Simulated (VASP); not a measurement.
# Ta2SN4 (P1) in VASP: a series of runs

The runs below take Ta2SN4 through single point, with PBE.

All numbers are computed with VASP 6.6.1; they aren't measurements. Logs are shortened: lines on timing, memory, paths and dates and some standing lists are left out, and cuts for length are marked.

**1. The cell of the first run**

The typed cell holds 7 atoms: a = 4.825 Å, b = 4.829 Å, c = 5.748 Å, α = 100.87°, β = 100.57°, γ = 96.12°.

**2. Single point, PBE**

The input, INCAR:

```
SYSTEM = Ta2SN4
PREC = Accurate
ENCUT = 700
EDIFF = 1E-6
ISMEAR = 0
SIGMA = 0.02
LREAL = .False.
LASPH = .True.
NELM = 120
ALGO = Normal
ISIF = 2
LWAVE = .False.
LCHARG = .False.
GGA = PE
NBANDS = 35
GGA_COMPAT = .False.
```

The input, KPOINTS:

```
regular mesh
0
Gamma
  6 6 6
  0 0 0
```

The input, POSCAR:

```
Ta2SN4
1.0
    4.8252644589     -0.0004637243      0.0231304633
   -0.5145279310      4.8012479815     -0.0253560953
   -1.0813415586     -1.1770235054      5.5212630747
Ta S N
2 1 4
Direct
    0.2574511850      0.7762264754      0.5272424399
    0.7719478098      0.2914111768      0.5255243344
    0.9134972654      0.8016854508      0.8584586224
    0.9858932017      0.4673152529      0.3312863236
    0.0233124511      0.0438396682      0.6985629567
    0.4560515385      0.0092117420      0.3598054136
    0.5918474986      0.6103111841      0.6991208496
```

Potentials or basis: VASP PAW PBE potentials, release 64 (Ta_sv_GW, S, N).

Run with:

```bash
> cat potpaw_PBE.64/Ta_sv_GW/POTCAR potpaw_PBE.64/S/POTCAR potpaw_PBE.64/N/POTCAR > POTCAR
> mpirun -np 1 vasp_std > vasp.out
```

OUTCAR:

```text
SYSTEM = Ta2SN4
   PREC = Accurate
   ENCUT = 700
   EDIFF = 1E-6
   ISMEAR = 0
   LREAL = .False.
   LASPH = .True.
   NELM = 120
   ISIF = 2
   GGA = PE

 ion  position               nearest neighbor table
   1  0.257  0.776  0.527-   4 1.90   6 1.90   5 2.04   7 2.05   3 2.74   2 3.13
   2  0.772  0.291  0.526-   6 1.90   4 1.90   7 2.04   5 2.05   3 2.75   1 3.13
   3  0.913  0.802  0.858-   5 1.72   7 1.72   1 2.74   2 2.75
   4  0.986  0.467  0.331-   1 1.90   2 1.90
   5  0.023  0.044  0.699-   3 1.72   1 2.04   2 2.05
   6  0.456  0.009  0.360-   2 1.90   1 1.90
   7  0.592  0.610  0.699-   3 1.72   2 2.04   1 2.05

  LATTYP: Found a triclinic cell.
 ALAT       =     4.8253199201
 B/A-ratio  =     1.4882695157
 C/A-ratio  =     2.6071251255
 COS(alpha) =     0.0008632812
 COS(beta)  =     0.6013952629
 COS(gamma) =     0.7436491965

  Lattice vectors:

 A1 = (  -4.8252644589,   0.0004637243,  -0.0231304633)
 A2 = (  -5.3397923899,   4.8017117058,  -0.0484865586)
 A3 = (  -7.5401314972,  -8.4245450090,  -5.5168118107)

Analysis of symmetry for initial positions (statically):
=====================================================================
 Subroutine PRICEL returns:
 Original cell was already a primitive cell.

 Routine SETGRP: Setting up the symmetry group for a
 triclinic supercell.

 Subroutine GETGRP returns: Found  1 space group operations
 (whereof  1 operations were pure point group operations)
 out of a pool of  2 trial point group operations.

The static configuration has the point symmetry C_1 .

Analysis of symmetry for dynamics (positions and initial velocities):
=====================================================================
 Subroutine PRICEL returns:
 Original cell was already a primitive cell.

 Routine SETGRP: Setting up the symmetry group for a
 triclinic supercell.

 Subroutine GETGRP returns: Found  1 space group operations
 (whereof  1 operations were pure point group operations)
 out of a pool of  2 trial point group operations.

The dynamic configuration has the point symmetry C_1 .

 Subroutine INISYM returns: Found  1 space group operations
 (whereof  1 operations are pure point group operations),
 and found     1 'primitive' translations

----------------------------------------------------------------------------------------

                                     Primitive cell

  volume of cell :     127.9015

  direct lattice vectors                    reciprocal lattice vectors
     4.825264459 -0.000463724  0.023130463     0.207027402  0.022425565  0.045327083
    -0.514527931  4.801247982 -0.025356095    -0.000192842  0.208493045  0.044408803
    -1.081341559 -1.177023505  5.521263075    -0.000868194  0.000863544  0.181132032

  length of vectors
     4.825319920  4.828805660  5.747958754     0.213114512  0.213170187  0.181136171

  position of ions in fractional coordinates (direct lattice)
     0.257451185  0.776226475  0.527242440
     0.771947810  0.291411177  0.525524334
     0.913497265  0.801685451  0.858458622
     0.985893202  0.467315253  0.331286324
     0.023312451  0.043839668  0.698562957
     0.456051538  0.009211742  0.359805414
     0.591847499  0.610311184  0.699120850

  ion indices of the primitive-cell ions
   primitive index   ion index
                 1           1
                 2           2
                 3           3
                 4           4
                 5           5
                 6           6
                 7           7

----------------------------------------------------------------------------------------

 KPOINTS: regular mesh

Automatic generation of k-mesh.
 Grid dimensions read from file:
 generate k-points for:    6    6    6

 Generating k-lattice:

  Cartesian coordinates                     Fractional coordinates (reciprocal lattice)
     0.034504567  0.003737594  0.007554514     0.166666667 -0.000000000 -0.000000000
    -0.000032140  0.034748841  0.007401467    -0.000000000  0.166666667  0.000000000
    -0.000144699  0.000143924  0.030188672     0.000000000 -0.000000000  0.166666667

  Length of vectors
     0.035519085  0.035528365  0.030189362

  Shift w.r.t. Gamma in fractional coordinates (k-lattice)
     0.000000000  0.000000000  0.000000000

 Subroutine IBZKPT returns following result:
 ===========================================

 Found    112 irreducible k-points:

 Following reciprocal coordinates:
            Coordinates               Weight
  0.000000  0.000000  0.000000      1.000000
  0.166667  0.000000  0.000000      2.000000
  0.333333 -0.000000  0.000000      2.000000
  0.500000 -0.000000 -0.000000      1.000000
  0.000000  0.166667  0.000000      2.000000
  0.166667  0.166667  0.000000      2.000000
[... 16 lines left out ...]
  0.333333 -0.000000  0.166667      2.000000
  0.500000 -0.000000  0.166667      2.000000
 [... further k-points ...]
   k-points           NKPTS =    112   k-points in BZ     NKDIM =    112   number of bands    NBANDS=     35
   number of dos      NEDOS =    301   number of ions     NIONS =      7
   total plane-waves  NPLWV =  88200
   dimension x,y,z NGX =    42 NGY =   42 NGZ =   50
   dimension x,y,z NGXF=    84 NGYF=   84 NGZF=  100
   ions per type =               2   1   4
   NGX,Y,Z   is equivalent  to a cutoff of  14.47, 14.46, 14.46 a.u.
   NGXF,Y,Z  is equivalent  to a cutoff of  28.94, 28.92, 28.92 a.u.
 SYSTEM =  Ta2SN4
   PREC   = accura    normal or accurate (medium, high low for compatibility)
   ISTART =      0    job   : 0-new  1-cont  2-samecut
   ICHARG =      2    charge: 1-file 2-atom 10-const
   ISPIN  =      1    spin polarized calculation?
   LNONCOLLINEAR =      F non collinear calculations
   LSORBIT =      F    spin-orbit coupling
   LASPH  =      T    aspherical Exc in radial PAW
   ENCUT  =  700.0 eV  51.45 Ry    7.17 a.u.  10.41 10.42 12.40*2*pi/ulx,y,z
   NELM   =    120;   NELMIN=  2; NELMDL= -5     # of ELM steps
   EDIFF  = 0.1E-05   stopping-criterion for ELM
   LREAL  =      F    real-space projection
   EDIFFG = 0.1E-04   stopping-criterion for IOM
   NSW    =      0    number of steps for IOM
   IBRION =     -1    ionic relax: 0-MD 1-quasi-New 2-CG
   NFREE  =      0    steps in history (QN), initial steepest desc. (CG)
   ISIF   =      2    stress and relaxation
   ISYM   =      2    0-nonsym 1-usesym 2-fastsym
   POTIM  = 0.5000    time-step for ionic-motion
   TEBEG  =    0.0;   TEEND  =   0.0 temperature during run
   PSTRESS=    0.0 pullay stress
   NELECT =      52.0000    total number of electrons
   NUPDOWN=      -1.0000    fix difference up-down
   EMIN   =  10.00;   EMAX   =-10.00  energy-range for DOS
   EFERMI =   0.00;   METHOD = LEGACY
   ISMEAR =     0;   SIGMA  =   0.02  broadening in eV -4-tet -1-fermi 0-gaus
   EFERMI_NEDOS =   21; number of points for ismear=-14 and -15
   IALGO  =     38    algorithm
   IMIX   =      4    mixing-type and parameters
     AMIX     =   0.40;   BMIX     =  1.00
     AMIX_MAG =   1.60;   BMIX_MAG =  1.00
  volume/ion in A,a.u.               =      18.27       123.30
  Fermi-wavevector in a.u.,A,eV,Ry     =   1.212786  2.291833 20.012121  1.470849
  Thomas-Fermi vector in A             =   2.348259
   LORBIT       =      0    0 simple, 1 ext, 2 COOP (PROOUT), +10 PAW based schemes
   GGA     = PE    functional components
   LHFCALC =     F    Hartree Fock is set to
   AEXX    =    0.0000 exact exchange contribution
   IVDW    =     0    specifies the selected vdW correction
   LEPSILON=     F    determine dielectric tensor
   LRPA    =     F    only Hartree local field effects (RPA)
 non-spin polarized calculation
 Gauss-broadening in eV      SIGMA  =   0.02
  energy-cutoff  :      700.00
  volume of cell :      127.90
 maximum number of plane-waves:      5403
 NGX is ok and might be reduce to    42

 number of electron      51.9999998 magnetization

 Free energy of the ion-electron system (eV)
  ---------------------------------------------------
  ext. energy  EPLUGINS =         0.00000000
  ---------------------------------------------------
  free energy    TOTEN  =       -68.55003301 eV

  energy without entropy =      -68.55003301  energy(sigma->0) =      -68.55003301

 E-fermi :   3.0035     XC(G=0):  -9.0778

 val. band max:        2.8149617086   @ k =   0.5000   0.5000  -0.0000
 cond. band min:       4.6710042034   @ k =   0.1667   0.0000   0.5000
 fundamental gap:      1.8560424947
 Fermi energy:         3.0035391913

 k-point     1 :       0.0000    0.0000    0.0000
  band No.  band energies     occupation
      1     -64.9179      2.00000
      2     -64.9001      2.00000
      3     -31.6600      2.00000
      4     -31.5544      2.00000
      5     -31.5397      2.00000
      6     -31.4729      2.00000
[... 27 lines left out ...]
     34       8.1578      0.00000
     35       8.7650      0.00000

 k-point     2 :       0.1667    0.0000    0.0000
  band No.  band energies     occupation
      1     -64.9170      2.00000
      2     -64.9010      2.00000
      3     -31.6380      2.00000
      4     -31.5523      2.00000
      5     -31.5354      2.00000
      6     -31.4730      2.00000
[... 27 lines left out ...]
     34       8.0841      0.00000
     35       8.6277      0.00000

 k-point     3 :       0.3333   -0.0000    0.0000
  band No.  band energies     occupation
      1     -64.9148      2.00000
      2     -64.9032      2.00000
      3     -31.5819      2.00000
      4     -31.5463      2.00000
      5     -31.5262      2.00000
      6     -31.4700      2.00000
[... 27 lines left out ...]
     34       8.2804      0.00000
     35       8.7077      0.00000

 k-point     4 :       0.5000   -0.0000   -0.0000
  band No.  band energies     occupation
      1     -64.9133      2.00000
      2     -64.9047      2.00000
      3     -31.5514      2.00000
      4     -31.5332      2.00000
      5     -31.5131      2.00000
      6     -31.4628      2.00000
[... 27 lines left out ...]
     34       8.5835      0.00000
     35       8.8558      0.00000

 k-point     5 :       0.0000    0.1667    0.0000
  band No.  band energies     occupation
      1     -64.9170      2.00000
      2     -64.9010      2.00000
      3     -31.6380      2.00000
      4     -31.5522      2.00000
      5     -31.5354      2.00000
      6     -31.4731      2.00000
[... 638 lines left out ...]
 k-point    22 :       0.1667    0.0000    0.1667
  band No.  band energies     occupation
      1     -64.9170      2.00000
      2     -64.9010      2.00000
      3     -31.6380      2.00000
      4     -31.5523      2.00000
      5     -31.5354      2.00000
      6     -31.4730      2.00000
[... 27 lines left out ...]
     34       8.1538      0.00000
     35       8.6580      0.00000

 k-point    23 :       0.3333   -0.0000    0.1667
  band No.  band energies     occupation
      1     -64.9148      2.00000
      2     -64.9032      2.00000
      3     -31.5818      2.00000
      4     -31.5463      2.00000
      5     -31.5262      2.00000
      6     -31.4700      2.00000
[... 27 lines left out ...]
     34       8.2552      0.00000
     35       8.8180      0.00000

 k-point    24 :       0.5000   -0.0000    0.1667
  band No.  band energies     occupation
      1     -64.9133      2.00000
      2     -64.9047      2.00000
      3     -31.5514      2.00000
      4     -31.5332      2.00000
      5     -31.5131      2.00000
      6     -31.4628      2.00000
[... 27 lines left out ...]
     34       8.5757      0.00000
     35       8.8599      0.00000

 [... further k-points ...]

------------------------ aborting loop because EDIFF is reached ----------------------------------------

  FORCE on cell =-STRESS in cart. coord.  units (eV):
  Direction    XX          YY          ZZ          XY          YZ          ZX
  --------------------------------------------------------------------------------------
  -------------------------------------------------------------------------------------
  Total       -0.0911745     -0.0941316     -0.1036695      0.0159729      0.0419790     -0.0300052
  in kB       -1.1421111     -1.1791538     -1.2986325      0.2000870      0.5258569     -0.3758652
  external PRESSURE =      -1.2066324 kB  Pullay stress =       0.0000000 kB

 VOLUME and BASIS-vectors are now :
 -----------------------------------------------------------------------------
  energy-cutoff  :      700.00
  volume of cell :      127.90
      direct lattice vectors                 reciprocal lattice vectors
     4.825264459 -0.000463724  0.023130463     0.207027402  0.022425565  0.045327083
    -0.514527931  4.801247982 -0.025356095    -0.000192842  0.208493045  0.044408803
    -1.081341559 -1.177023505  5.521263075    -0.000868194  0.000863544  0.181132032

 POSITION                                       TOTAL-FORCE (eV/Angst)
 -----------------------------------------------------------------------------------
      0.27275      3.10616      2.89732         0.013980      0.011885      0.052115
      3.00664      0.78022      2.91202        -0.009069     -0.009679      0.048152
      3.06709      2.83824      4.74058        -0.039417      0.040640     -0.089350
      4.15852      1.85331      1.84007         0.001763     -0.004777     -0.070771
     -0.66545     -0.61175      3.85638        -0.045218     -0.090790      0.058540
      1.80676     -0.37948      1.99690        -0.002304     -0.001177     -0.055329
      1.78581      2.10710      3.85824         0.080264      0.053898      0.056642
 -----------------------------------------------------------------------------------
    total drift:                               -0.000137     -0.000079     -0.000226

  FREE ENERGIE OF THE ION-ELECTRON SYSTEM (eV)
  ---------------------------------------------------
  free  energy   TOTEN  =       -68.5500330092 eV

  energy  without entropy=      -68.5500330092  energy(sigma->0) =      -68.55003301
```

Wall time 20 min (1 thread of Intel Xeon Platinum 8275CL at 3.00GHz (Skylake/Cascade Lake), shared host); peak memory 0.79 GiB.

What came out:

```
Free energy            : -68.5500 eV
Pressure               : -0.1 GPa
Largest force          : 0.117 eV/Å
Band gap on the k mesh : 1.86 eV (least direct gap 2.10 eV)
```

Forces on the atoms (eV/Å):
```
Ta   0.014  0.012  0.052
Ta  -0.009 -0.010  0.048
S   -0.039  0.041 -0.089
N    0.002 -0.005 -0.071
N   -0.045 -0.091  0.059
N   -0.002 -0.001 -0.055
N    0.080  0.054  0.057
```

Caveat: spin-orbit coupling is left out, which moves the levels of the heavy elements. A k mesh can miss the band edges.

**3. Single point, PBE**

This run uses another cell than the first one, of 18.63 Å³/atom.

The input, INCAR:

```
  ALGO = Normal
  EDIFF = 1E-6
  ENCUT = 520
  GGA = PE
  ISIF = 2
  ISMEAR = 0
  LASPH = T
  LCHARG = F
  LREAL = F
  LWAVE = F
  NBANDS = 33
  NELM = 100
  PREC = Accurate
  SIGMA = 0.1
```

The input, KPOINTS:

```
k-points
0
Gamma
  4 4 2
```

The input, POSCAR:

```
Ta2SN4
1.0
    3.2238601722     -3.5876830806      0.0313636384
    3.2249768385      3.5893875058      0.0657457628
   -1.6803137006      0.0288345535      5.6088124839
Ta S N
2 1 4
Direct
    0.2571944821      0.7768611376      0.5276470448
    0.7716618555      0.2921489047      0.5264138826
    0.9148726365      0.7972937881      0.8532119217
    0.9842308969      0.4708479598      0.3357146839
    0.0245972266      0.0420836176      0.6965948799
    0.4551138042      1.0122477207      0.3634125121
    0.5923300483      0.6085178217      0.6970060152
```

Potentials or basis: VASP PAW PBE potentials, release 64 (Ta_pv, S, N).

Run with:

```bash
> cat potpaw_PBE.64/Ta_pv/POTCAR potpaw_PBE.64/S/POTCAR potpaw_PBE.64/N/POTCAR > POTCAR
> mpirun -np 1 vasp_std > vasp.out
```

Run time: 1.9 min. Hardware: 1 thread of Oxide Virtual Turin-like, shared host; peak memory 0.24 GiB.

Results (log left out):

- Free energy: -63.4491 eV
- Pressure: 0.2 GPa
- Largest force: 0.131 eV/Å
- Band gap on the k mesh: 1.85 eV (least direct gap 2.07 eV)

Forces in eV/Å, atoms in the order of the input:
```
Ta   0.011  0.005  0.096
Ta  -0.025 -0.008  0.093
S    0.002  0.059 -0.083
N    0.011 -0.014 -0.130
N   -0.104 -0.021  0.055
N    0.006  0.009 -0.096
N    0.099 -0.030  0.066
```

Stress tensor (GPa, compression positive):
```
 0.33 -0.01 -0.03
-0.01  0.08  0.07
-0.03  0.07  0.04
```

Levels at points of the mesh, in eV from the valence-band top:
```tsv
k point	band 21	band 22	band 23	band 24	band 25	band 26	band 27	band 28
(0.00, 0.00, 0.00)	-1.55	-1.12	-0.39	-0.10	1.97	2.34	2.62	3.05
(0.50, 0.00, 0.00)	-1.89	-1.78	-1.20	-0.37	2.51	2.79	3.58	3.83
(0.00, 0.50, 0.00)	-1.83	-1.62	-1.21	-0.46	2.41	2.84	3.54	3.80
(0.50, 0.50, 0.00)	-2.06	-1.95	-0.27	0.00	2.44	2.54	3.10	3.19
(0.00, 0.00, 0.50)	-1.69	-1.11	-0.35	-0.10	1.97	2.33	2.62	3.05
(0.50, 0.00, 0.50)	-1.89	-1.52	-1.19	-0.37	2.21	2.79	3.42	3.75
(0.00, 0.50, 0.50)	-1.82	-1.68	-1.18	-0.29	2.26	2.76	3.48	3.79
(0.50, 0.50, 0.50)	-2.07	-1.89	-0.25	-0.14	2.43	2.55	3.08	3.21
```

Caveat: the k points lie up to 0.56 Å⁻¹ apart; spin-orbit coupling is left out, which moves the levels of the heavy elements. A k mesh can miss the band edges.
